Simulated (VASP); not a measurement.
Set up this calculation in VASP 6.6.1, as the native input.

```yaml
Task: single point
Functional: PBEsol
Potentials_or_basis: VASP PAW PBE potentials, release 64 (C)
Cutoff: 520 eV
k_mesh: 1 × 1 × 1
Occupations: fermi-dirac, width 0.05 eV
Spin: collinear spin
Dipole_correction: no
Further_INCAR_settings: LREAL = Auto; ALGO = Normal; EDIFF = 1e-06; NBANDS = 165
```

The structure of C (a cell with a defect) lies in POSCAR:

```
C
1.0
    7.1076060000      0.0000000000      0.0000000000
    0.0000000000      7.1076060000      0.0000000000
    0.0000000000      0.0000000000      7.1076060000
C
62
Direct
    0.0000230000      0.9994580000      0.9997270000
    0.0004510000      0.9998910000      0.5001540000
    0.0004480000      0.4998840000      0.0001570000
    0.9997240000      0.4998030000      0.5000690000
    0.5004560000      0.9998680000      0.0001360000
    0.5003590000      0.9991750000      0.5000470000
    0.5003510000      0.4997810000      0.9994470000
    0.1251070000      0.1245500000      0.1248230000
    0.1246990000      0.1241170000      0.6243920000
    0.1246990000      0.6241220000      0.1243930000
    0.1253730000      0.6242300000      0.6245030000
    0.6246970000      0.1241210000      0.1243810000
    0.6247760000      0.1248380000      0.6244900000
    0.6247810000      0.6242230000      0.1250960000
    0.2504140000      0.2498550000      0.9998230000
    0.2510860000      0.2505330000      0.4998270000
    0.2497490000      0.7497940000      0.0001500000
    0.2529100000      0.7462430000      0.5000520000
    0.7503560000      0.2491670000      0.0001700000
    0.7468020000      0.2523800000      0.5000590000
    0.7494630000      0.7488910000      0.9999160000
    0.7579310000      0.7574490000      0.4938080000
    0.3756880000      0.3751180000      0.1246480000
    0.3671630000      0.3666790000      0.6307030000
    0.3747690000      0.8748160000      0.1243780000
    0.3783970000      0.8715790000      0.6244620000
    0.8753940000      0.3742130000      0.1243820000
    0.8721890000      0.3777880000      0.6244960000
    0.8747180000      0.8741620000      0.1247290000
    0.8740510000      0.8735070000      0.6247180000
    0.2504160000      0.9995520000      0.2501270000
    0.2497610000      0.9998650000      0.7500730000
    0.2510950000      0.4995520000      0.2508110000
    0.2528950000      0.4997760000      0.7465260000
    0.7503610000      0.9999130000      0.2494290000
    0.7494570000      0.9996430000      0.7491570000
    0.7468070000      0.4998000000      0.2526350000
    0.7579040000      0.4935650000      0.7577040000
    0.3756890000      0.1243790000      0.3753890000
    0.3747710000      0.1241040000      0.8750870000
    0.3671840000      0.6304320000      0.3669610000
    0.3783620000      0.6241870000      0.8718840000
    0.8753970000      0.1241240000      0.3744790000
    0.8747100000      0.1244590000      0.8744300000
    0.8722050000      0.6242310000      0.3780430000
    0.8740450000      0.6244560000      0.8737690000
    0.0001080000      0.2498580000      0.2501230000
    0.0004520000      0.2491880000      0.7500790000
    0.0004620000      0.7498070000      0.2494560000
    0.0001780000      0.7488890000      0.7491550000
    0.5001240000      0.2505190000      0.2507800000
    0.5003510000      0.2523800000      0.7464990000
    0.5003630000      0.7462300000      0.2526490000
    0.4942550000      0.7572740000      0.7576030000
    0.1249240000      0.3751170000      0.3753900000
    0.1246610000      0.3742160000      0.8751140000
    0.1246730000      0.8748410000      0.3744880000
    0.1250180000      0.8741380000      0.8744160000
    0.6310320000      0.3666160000      0.3668700000
    0.6247920000      0.3777440000      0.8719360000
    0.6247990000      0.8716800000      0.3780040000
    0.6250470000      0.8734590000      0.8737360000
```

These files were run (other wordings do the same):

INCAR

```
SYSTEM = C
PREC = Accurate
ENCUT = 520
EDIFF = 1E-6
ISMEAR = -1
SIGMA = 0.05
LREAL = Auto
LASPH = .TRUE.
NELM = 200
ALGO = Normal
ISIF = 2
LWAVE = .FALSE.
LCHARG = .FALSE.
ISPIN = 2
MAGMOM = 0 0 0 0 0 0 0 0 0 0 0 0 0 0 0 0 0 0 0 0 0 0.333 0 0.333 0 0 0 0 0 0 0 0 0 0 0 0 0 0.333 0 0 0.333 0 0 0 0 0 0 0 0 0 0 0 0 0.333 0 0 0 0 0.333 0 0 0
LORBIT = 11
GGA = PS
NBANDS = 165
GGA_COMPAT = .FALSE.
```

KPOINTS

```
Automatic mesh
0
G
  1 1 1
  0 0 0
```

Potentials or basis: VASP PAW PBE potentials, release 64 (C).

Launch:

```console
$ cat potpaw_PBE.64/C/POTCAR > POTCAR
$ mpirun -np 1 vasp_gam > vasp.out
```

It gave:

```yaml
Pressure: 1.6 GPa
Largest_force: 0.457 eV/Å
Band_gap_on_the_k_mesh: 0.66 eV
Net_moment: 1.99 μB per cell
Site_moments: C -0.00, +0.01, +0.00, -0.01, +0.17 (each value once) μB
Valence_electrons_inside_the_program's_atomic_spheres: C 2.58, 2.59, 2.57, 2.53 (each value once)
```

Caveat: the k points lie up to 0.88 Å⁻¹ apart, too coarse for converged energies, forces and pressures; the PAW data sets were made with another functional, which shifts forces and pressure a little.

Wall time 6 min on 1 thread of Intel Xeon 8259CL (shared host), peak memory 0.45 GiB.
